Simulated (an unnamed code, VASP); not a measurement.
**NiTeS in VASP and in the unnamed code**

The input INCAR:

```
  PREC = Accurate
  ENCUT = 520
  EDIFF = 1E-6
  ISMEAR = -1
  SIGMA = 0.02
  LREAL = F
  LASPH = T
  NELM = 100
  ALGO = Normal
  ISIF = 2
  LWAVE = F
  LCHARG = F
  LDIPOL = T
  IDIPOL = 3
  DIPOL = 0.5 0.5 0.302
  GGA = PE
  NBANDS = 18
```

Contents of KPOINTS:

```
Automatic mesh
0
Gamma
  12 12 1
```

File POSCAR:

```
NiTeS
1.0
    3.5267226781      0.0000000000      0.0000000000
   -1.7633613391      3.0542314314      0.0000000000
    0.0000000000      0.0000000000     29.7671978272
Ni S Te
1 1 1
Direct
    0.0000000000      0.0000000000      0.3065674634
    0.3333333333      0.6666666667      0.3433733830
    0.6666666667      0.3333333333      0.2570978395
```

Input for the unnamed code:

```yaml
crystal:
  lattice:
    - [3.5267226781, 0.0, 0.0]
    - [-1.7633613391, 3.0542314314, 0.0]
    - [0.0, 0.0, 29.7671978272]
  atoms:
    - { symbol: Ni, position: [0.0, 0.0, 0.3065674634] }
    - { symbol: S, position: [0.3333333333, 0.6666666667, 0.343373383] }
    - { symbol: Te, position: [0.6666666667, 0.3333333333, 0.2570978395] }
  periodic: [true, true, false]
kpoints:
  mp_grid: { grid: [12, 12, 1] }
  band_path:
    path:
      - [0.0, 0.0, 0.0]
      - [0.5, 0.0, 0.0]
      - [0.3333333333, 0.3333333333, 0.0]
      - [0.2, 0.0, 0.0]
    npoints: 1
hamiltonian:
  xc: pbe
scf:
  occupations: { method: fermi_dirac, width: 0.02 }
  n_extra_bands: 4
output:
  forces: true
  stress: true
  eigenvalues: true
```

Alike in both runs: task single point; functional PBE; k mesh 12 × 12 × 1; occupations fermi-dirac, width 0.02 eV; no spin polarisation.

|  | VASP | unnamed code |
| --- | --- | --- |
| version | VASP 6.6.1 | unnamed code |
| potentials or method | VASP PAW PBE potentials, release 64 (Ni, S, Te) | plane waves, PAW |
| plane-wave cutoff (eV) | 520 | 420 |
| valence electrons in the cell | 22 | 40 |

|  | VASP | unnamed code | unnamed code less VASP |
| --- | --- | --- | --- |
| rms of the force components (eV/Å) | 0.114 | 0.105 | -0.0092 |

Atom by atom the forces differ by 0.012 eV/Å (rms over components). With one functional, cell and mesh, what is left measures potentials, basis and numerics. VASP's potentials hold 22 valence electrons a cell and the unnamed code's 40, so a difference there can come from the potentials and not from the codes.

Neither program's run includes spin-orbit coupling.

Time and hardware:

- unnamed code: 9.2 s of wall time on 2 threads of an Arm Neoverse V2, started by `dft run input.yaml --threads 2 --pin off --max-ram 2764MiB --backend cpu --events-out ev --progress --plain --runs-dir out`.

Each time is that of a single run on a shared host, so it is rough. A time includes anything else that the run computed. The unnamed code was a development build.
